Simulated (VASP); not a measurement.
Crystal: LiH4S2.

```
Li S H
1.0
     0.00000    5.61727    0.00000
     5.61727    0.00000    0.00000
     2.80863    2.80863   -5.62139
Li S H
2 4 8
Direct
  0.00000 0.00000 0.00000
  0.75000 0.25000 0.50000
  0.24000 0.24000 0.52000
  0.99000 0.49000 0.02000
  0.51000 0.01000 0.98000
  0.76000 0.76000 0.48000
  0.86000 0.70000 0.60000
  0.45000 0.79000 0.10000
  0.54000 0.70000 0.60000
  0.45000 0.11000 0.10000
  0.89000 0.55000 0.90000
  0.30000 0.14000 0.40000
  0.21000 0.55000 0.90000
  0.30000 0.46000 0.40000
```

* Program: VASP 6.6.1
* Task: relaxation of the atoms
* Functional: LDA
* Potentials or basis: VASP PAW LDA potentials, release 64 (Li_sv, S, H)
* Cutoff: 520 eV
* k mesh: 5 × 5 × 5
* Occupations: fermi-dirac, width 0.0107 eV
* Spin: no spin polarisation

At the start: pressure 29.0 GPa; volume 12.67 Å³/atom.

Task: Where does the relaxation end?

Result: Over 20 steps the energy falls by 736.9 meV/atom at a fixed cell; space group I4_1/amd (No. 141, to 0.1 Å) before and after.

The path:
```csv
step,energy change (eV),largest force (eV/Å),pressure (GPa)
1,0.0000,14.0380,29.00
2,-3.3154,2.0235,-5.60
3,-3.3185,2.0367,-5.72
4,-3.3352,2.0985,-6.11
5,-8.9160,2.9293,-7.65
6,-9.8365,2.0299,2.89
7,-10.1394,0.8256,-3.24
8,-10.2071,0.1965,-1.85
9,-10.2094,0.2002,-1.52
10,-10.2223,0.1784,-1.56
11,-10.2533,0.1500,-1.70
12,-10.2737,0.3602,-1.95
13,-10.2833,0.2065,-1.68
14,-10.2875,0.1954,-1.34
15,-10.2965,0.1550,-1.46
16,-10.3131,0.0596,-1.79
17,-10.3024,0.1739,-2.33
18,-10.3161,0.0702,-1.98
19,-10.3164,0.0460,-1.77
20,-10.3166,0.0133,-1.85
```

Final structure:
```cif
data_structure
_symmetry_space_group_name_H-M 'P 1'
_symmetry_Int_Tables_number 1
_cell_length_a 5.6173
_cell_length_b 5.6173
_cell_length_c 6.8831
_cell_angle_alpha 65.918
_cell_angle_beta 65.918
_cell_angle_gamma 90.000
_cell_volume 177.38
loop_
_atom_site_label
_atom_site_type_symbol
_atom_site_fract_x
_atom_site_fract_y
_atom_site_fract_z
_atom_site_occupancy
Li1 Li 0.00000 0.00000 0.00000 1
Li2 Li 0.75000 0.25000 0.50000 1
S1 S 0.22765 0.22765 0.54470 1
S2 S 0.97765 0.47765 0.04470 1
S3 S 0.52235 0.02235 0.95530 1
S4 S 0.77235 0.77235 0.45530 1
H1 H 0.85716 0.68005 0.63989 1
H2 H 0.43005 0.75295 0.13989 1
H3 H 0.50295 0.68005 0.63989 1
H4 H 0.43005 0.10716 0.13989 1
H5 H 0.89284 0.56995 0.86011 1
H6 H 0.31995 0.14284 0.36011 1
H7 H 0.24705 0.56995 0.86011 1
H8 H 0.31995 0.49705 0.36011 1
```

Caveat: the cutoff is under 1.25 times the usual one of these potentials, so pressure, stress and relaxed cells hold a basis-set (Pulay) error.

Timing: the LDA relaxation behind this (14 atoms in its input) took 21 min (wall time) on one MPI rank of virtual AMD Turin. Launch command: `mpirun -np 1 vasp_std > vasp.out`. The host was shared, so the time is rough.
